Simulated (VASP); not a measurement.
Here is a VASP 6.6.1 calculation.

The input INCAR:

```
ALGO     = Normal         # electronic algorithm
EDIFF    = 1E-6           # SCF threshold, eV
ENCUT    = 500            # plane-wave cutoff, eV
GGA      = PE             # functional
GGA_COMPAT= F            
ISIF     = 2              # what is computed and relaxed
ISMEAR   = 1              # smearing method
LASPH    = T              # aspherical terms in the spheres
LCHARG   = T              # write CHGCAR
LELF     = T              # ELF
LREAL    = F              # projectors in reciprocal space
LVHAR    = T            
LWAVE    = F              # write WAVECAR
NBANDS   = 20             # bands
NELM     = 120            # most SCF steps
PREC     = Accurate       # precision mode
SIGMA    = 0.06802846561497 # smearing width, eV
```

KPOINTS

```
k-points
0
Gamma
  4 4 6
```

POSCAR

```
S
1.0
    5.6780537900      0.0000000000      0.0000000000
    0.0000000000      5.6780537900      0.0000000000
    0.0000000000      0.0000000000      2.9496155800
S
4
Direct
    0.8833913800      0.8833913800      0.5000000000
    0.1166086200      0.1166086200      0.5000000000
    0.3833913800      0.6166086200      0.0000000000
    0.6166086200      0.3833913800      0.0000000000
```

Potentials or basis: VASP PAW PBE potentials, release 64 (S).

The run is started by

```console
$ cat potpaw_PBE.64/S/POTCAR > POTCAR
$ mpirun -np 1 vasp_std > vasp.out
```

Problem. Predict the band gap on the k mesh.

Solution. Zero (bands 12 and 13 overlap by 1.98 eV).

Problem. Predict the largest force.

Solution. 0.564 eV/Å.

Forces in eV/Å, atoms in the order of the input:
```
S   -0.399 -0.399  0.000
S    0.399  0.399  0.000
S   -0.399  0.399  0.000
S    0.399 -0.399  0.000
```

The PBE single point behind this (4 atoms in its input) took 32 s on one MPI rank of Intel Xeon Platinum 8259CL (Skylake/Cascade Lake). The host was shared with other jobs, which can slow a run.
